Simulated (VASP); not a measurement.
# Y (a cell with a defect) in VASP: single point with PBEsol

Aim: the single point of Y (a cell with a defect) with PBEsol.

All numbers are computed with VASP 6.6.1; they aren't measurements. Logs are shortened: lines on timing, memory, paths and dates and some standing lists are left out, and cuts for length are marked.

## (1) The cell of the first run

The cell holds a defect, 15 atoms: a = 7.346 Å, b = 7.346 Å, c = 11.661 Å, α = 90.00°, β = 90.00°, γ = 120.00°.

## (2) Single point, PBEsol

Contents of INCAR:

```
PREC     = Accurate       # precision mode
ENCUT    = 520            # plane-wave cutoff, eV
EDIFF    = 1E-6           # SCF threshold, eV
ISMEAR   = -1             # smearing method
SIGMA    = 0.1            # smearing width, eV
LREAL    = Auto         
LASPH    = T              # aspherical terms in the spheres
NELM     = 100            # most SCF steps
ALGO     = Normal         # electronic algorithm
ISIF     = 2              # what is computed and relaxed
LWAVE    = F              # write WAVECAR
LCHARG   = T              # write CHGCAR
GGA      = PS             # functional
LELF     = T              # ELF
LVHAR    = T            
NBANDS   = 96             # bands
```

Contents of KPOINTS:

```
regular mesh
0
Gamma
  2 2 2
```

Contents of POSCAR:

```
Y
1.0
    7.3463214000      0.0000000000      0.0000000000
   -3.6731607000      6.3621056600      0.0000000000
    0.0000000000      0.0000000000     11.6613401400
Y
15
Direct
    0.1765043404      0.3451593100      0.1229512203
    0.1762378389      0.3450469259      0.6282722150
    0.3359837630      0.1688038611      0.8756103396
    0.1595735674      0.8329621171      0.1233321370
    0.3446385189      0.7058387961      0.3755543486
    0.1593902058      0.8329498570      0.6278439624
    0.3325427700      0.6699467484      0.8756600766
    0.6717749269      0.3280277178      0.1231433937
    0.8653457645      0.1594175033      0.3756285253
    0.6715935381      0.3278427161      0.6280336490
    0.8401675935      0.1719067646      0.8754856541
    0.6692885975      0.8351617034      0.1232047074
    0.7980291676      0.6388502828      0.3756614546
    0.6691116067      0.8351896815      0.6280484843
    0.8348837235      0.6643445151      0.8756539881
```

Potentials or basis: VASP PAW PBE potentials, release 64 (Y_sv).

Command:

```console
$ cat potpaw_PBE.64/Y_sv/POTCAR > POTCAR
$ mpirun -np 1 vasp_std > vasp.out
```

OUTCAR:

```text
PREC = Accurate
   ENCUT = 520
   EDIFF = 1E-6
   ISMEAR = -1
   LREAL = Auto
   LASPH = T
   NELM = 100
   ISIF = 2
   GGA = PS

 ion  position               nearest neighbor table
   1  0.177  0.345  0.123-   7 3.55   9 3.56   3 3.59  11 3.59  12 3.61   8 3.65   4 3.65   4 3.70
                             8 3.70   5 3.74  12 3.74
   2  0.176  0.345  0.628-   7 3.55   9 3.56  11 3.59   3 3.59  14 3.61  10 3.65   6 3.65   6 3.70
                            10 3.70  14 3.74   5 3.74
   3  0.336  0.169  0.876-   1 3.59   2 3.59  10 3.59   8 3.59   4 3.59   6 3.59   7 3.65  15 3.65
                            11 3.65  11 3.69  15 3.69   7 3.69
   4  0.160  0.833  0.123-  15 3.55   5 3.56   7 3.59   3 3.59  12 3.61   1 3.65   8 3.65   8 3.70
                             1 3.70  13 3.74  12 3.74
   5  0.345  0.706  0.376-   4 3.56   6 3.56  13 3.60  12 3.60  14 3.60   9 3.60   1 3.74   2 3.74
                             9 3.79  13 3.79
   6  0.159  0.833  0.628-  15 3.55   5 3.56   3 3.59   7 3.60  14 3.61   2 3.65  10 3.65  10 3.70
                             2 3.70  13 3.73  14 3.74
   7  0.333  0.670  0.876-   1 3.55   2 3.55   4 3.59  14 3.59  12 3.59   6 3.60  15 3.64  11 3.64
                             3 3.65   3 3.69  11 3.71  15 3.71
   8  0.672  0.328  0.123-  11 3.55  13 3.55   3 3.59  15 3.59  12 3.61   1 3.65   4 3.65   4 3.70
                             1 3.70  12 3.73   9 3.74
   9  0.865  0.159  0.376-   2 3.56   1 3.56  13 3.60  14 3.60  12 3.60   5 3.60  10 3.74   8 3.74
                             5 3.79  13 3.79
  10  0.672  0.328  0.628-  11 3.55  13 3.55   3 3.59  15 3.59  14 3.61   2 3.65   6 3.65   6 3.70
                             2 3.70  14 3.74   9 3.74
  11  0.840  0.172  0.875-  10 3.55   8 3.55   2 3.59   1 3.59  14 3.59  12 3.60  15 3.64   7 3.64
                             3 3.65   3 3.69   7 3.71  15 3.71
  12  0.669  0.835  0.123-  15 3.59   7 3.59  11 3.60   9 3.60   5 3.60  13 3.61   4 3.61   1 3.61
                             8 3.61   8 3.73   1 3.74   4 3.74
  13  0.798  0.639  0.376-  10 3.55   8 3.55   5 3.60   9 3.60  12 3.61  14 3.61   6 3.73   4 3.74
                             5 3.79   9 3.79
  14  0.669  0.835  0.628-  11 3.59   7 3.59  15 3.59   9 3.60   5 3.60  13 3.61   6 3.61  10 3.61
                             2 3.61   2 3.74  10 3.74   6 3.74
  15  0.835  0.664  0.876-   4 3.55   6 3.55   8 3.59  12 3.59  10 3.59  14 3.59   7 3.64  11 3.64
                             3 3.65   3 3.69  11 3.71   7 3.71

  LATTYP: Found a hexagonal cell.
 ALAT       =     7.3463214000
 C/A-ratio  =     1.5873713530

  Lattice vectors:

 A1 = (   7.3463214000,   0.0000000000,   0.0000000000)
 A2 = (  -3.6731607000,   6.3621056600,   0.0000000000)
 A3 = (   0.0000000000,   0.0000000000,  11.6613401400)

Analysis of symmetry for initial positions (statically):
=====================================================================
[... 156 lines left out ...]
  Thomas-Fermi vector in A             =   2.235641
   LORBIT       =      0    0 simple, 1 ext, 2 COOP (PROOUT), +10 PAW based schemes
   GGA     = PS    functional components
   LHFCALC =     F    Hartree Fock is set to
   AEXX    =    0.0000 exact exchange contribution
   IVDW    =     0    specifies the selected vdW correction
   LEPSILON=     F    determine dielectric tensor
   LRPA    =     F    only Hartree local field effects (RPA)
 non-spin polarized calculation
  energy-cutoff  :      520.00
  volume of cell :      545.03
 maximum number of plane-waves:     14732
 NGX is ok and might be reduce to    56

 number of electron     165.0000002 magnetization

 Free energy of the ion-electron system (eV)
  ---------------------------------------------------
  ext. energy  EPLUGINS =         0.00000000
  ---------------------------------------------------
  free energy    TOTEN  =       -99.93243711 eV

  energy without entropy =      -98.92401563  energy(sigma->0) =      -99.42822637

 E-fermi :   2.3495     XC(G=0):  -9.0983

 val. band max:        2.3392228483   @ k =   0.0000   0.5000   0.5000
 cond. band min:       2.3695182680   @ k =   0.5000   0.5000   0.5000
 fundamental gap:      0.0302954197
 Fermi energy:         2.3494547341

 k-point     1 :       0.0000    0.0000    0.0000
  band No.  band energies     occupation
      1     -40.6412      2.00000
      2     -40.6183      2.00000
      3     -40.6170      2.00000
      4     -40.4663      2.00000
      5     -40.4655      2.00000
      6     -40.4422      2.00000
[... 765 lines left out ...]
     93       3.1618      0.00059
     94       3.2821      0.00018
 [bands above 94 left out]

------------------------ aborting loop because EDIFF is reached ----------------------------------------

  FORCE on cell =-STRESS in cart. coord.  units (eV):
  Direction    XX          YY          ZZ          XY          YZ          ZX
  --------------------------------------------------------------------------------------
  -------------------------------------------------------------------------------------
  Total      -10.9534478    -10.9461006    -11.3347870      0.0069914     -0.0017973     -0.0028204
  in kB      -32.1989835    -32.1773855    -33.3199762      0.0205521     -0.0052833     -0.0082909
  external PRESSURE =     -32.5654484 kB  Pullay stress =       0.0000000 kB

 VOLUME and BASIS-vectors are now :
 -----------------------------------------------------------------------------
  energy-cutoff  :      520.00
  volume of cell :      545.03
      direct lattice vectors                 reciprocal lattice vectors
     7.346321400  0.000000000  0.000000000     0.136122550  0.078590333  0.000000000
    -3.673160700  6.362105660  0.000000000     0.000000000  0.157180665  0.000000000
     0.000000000  0.000000000 11.661340140     0.000000000  0.000000000  0.085753437

 POSITION                                       TOTAL-FORCE (eV/Angst)
 -----------------------------------------------------------------------------------
      0.02883      2.19594      1.43378        -0.002621      0.002407     -0.001941
      0.02729      2.19523      7.32650        -0.000358      0.005331      0.001238
      1.84820      1.07395     10.21079        -0.001488     -0.001961     -0.000838
     -1.88733      5.29939      1.43822        -0.003171     -0.003296     -0.001915
     -0.06083      4.49062      4.37947         0.002409     -0.001516      0.001567
     -1.88863      5.29931      7.32150        -0.002235     -0.003729      0.004082
     -0.01786      4.26227     10.21137        -0.001611     -0.004583     -0.001369
      3.73018      2.08695      1.43602         0.005233     -0.001558     -0.003162
      5.77154      1.01423      4.38033        -0.003693      0.000636      0.000199
      3.72952      2.08577      7.32371         0.003543      0.001805      0.003436
      5.54070      1.09369     10.20934        -0.000724      0.005434      0.005242
      1.84913      5.31339      1.43673        -0.000788      0.000571     -0.001317
      3.51598      4.06443      4.38072        -0.000289      0.004897     -0.002423
      1.84772      5.31356      7.32389         0.001159     -0.001917     -0.000510
      3.69308      4.22663     10.21130         0.004635     -0.002520     -0.002289
 -----------------------------------------------------------------------------------
    total drift:                                0.000887      0.000652     -0.000291

  FREE ENERGIE OF THE ION-ELECTRON SYSTEM (eV)
  ---------------------------------------------------
  free  energy   TOTEN  =       -99.9324371064 eV

  energy  without entropy=      -98.9240156308  energy(sigma->0) =      -99.42822637
```

Run time: 20 min. Hardware: 1 thread of Intel Xeon Platinum 8488C (Sapphire Rapids), shared host; peak memory 0.72 GiB.

Results:

* Free energy: -99.9324 eV
* Pressure: -3.3 GPa
* Largest force: 0.008 eV/Å
* Band gap on the k mesh: zero (an odd number of electrons rules out a gap without spin polarisation)

Forces on the atoms (eV/Å):
```
Y   -0.003  0.002 -0.002
Y    0.000  0.005  0.001
Y   -0.001 -0.002 -0.001
Y   -0.003 -0.003 -0.002
Y    0.002 -0.002  0.002
Y   -0.002 -0.004  0.004
Y   -0.002 -0.005 -0.001
Y    0.005 -0.002 -0.003
Y   -0.004  0.001  0.000
Y    0.004  0.002  0.003
Y   -0.001  0.005  0.005
Y   -0.001  0.001 -0.001
Y    0.000  0.005 -0.002
Y    0.001 -0.002 -0.001
Y    0.005 -0.003 -0.002
```

Levels at points of the mesh, in eV from the Fermi level:
| k point | band 79 | band 80 | band 81 | band 82 | band 83 | band 84 | band 85 | band 86 |
| --- | --- | --- | --- | --- | --- | --- | --- | --- |
| (0.00, 0.00, 0.00) | -0.54 | -0.04 | -0.04 | -0.03 | 0.04 | 0.16 | 0.16 | 0.26 |
| (0.50, 0.00, 0.00) | -0.24 | -0.16 | -0.09 | -0.02 | 0.09 | 0.14 | 0.21 | 0.33 |
| (0.00, 0.50, 0.00) | -0.24 | -0.16 | -0.09 | -0.02 | 0.09 | 0.14 | 0.21 | 0.33 |
| (0.50, 0.50, 0.00) | -0.24 | -0.16 | -0.10 | -0.02 | 0.09 | 0.14 | 0.21 | 0.33 |
| (0.00, 0.00, 0.50) | -0.24 | -0.23 | -0.23 | -0.23 | -0.20 | 0.07 | 0.07 | 0.08 |
| (0.50, 0.00, 0.50) | -0.22 | -0.16 | -0.12 | -0.11 | -0.04 | -0.01 | 0.02 | 0.02 |
| (0.00, 0.50, 0.50) | -0.22 | -0.16 | -0.12 | -0.11 | -0.04 | -0.01 | 0.02 | 0.02 |
| (0.50, 0.50, 0.50) | -0.22 | -0.16 | -0.12 | -0.10 | -0.04 | -0.01 | 0.02 | 0.03 |

Caveat: the k points lie up to 0.49 Å⁻¹ apart, too coarse for converged energies and pressures of a metal; the PAW data sets were made with another functional, which shifts forces and pressure a little.

The gap in the log of VASP goes by the Fermi energy; the results here count the filled bands.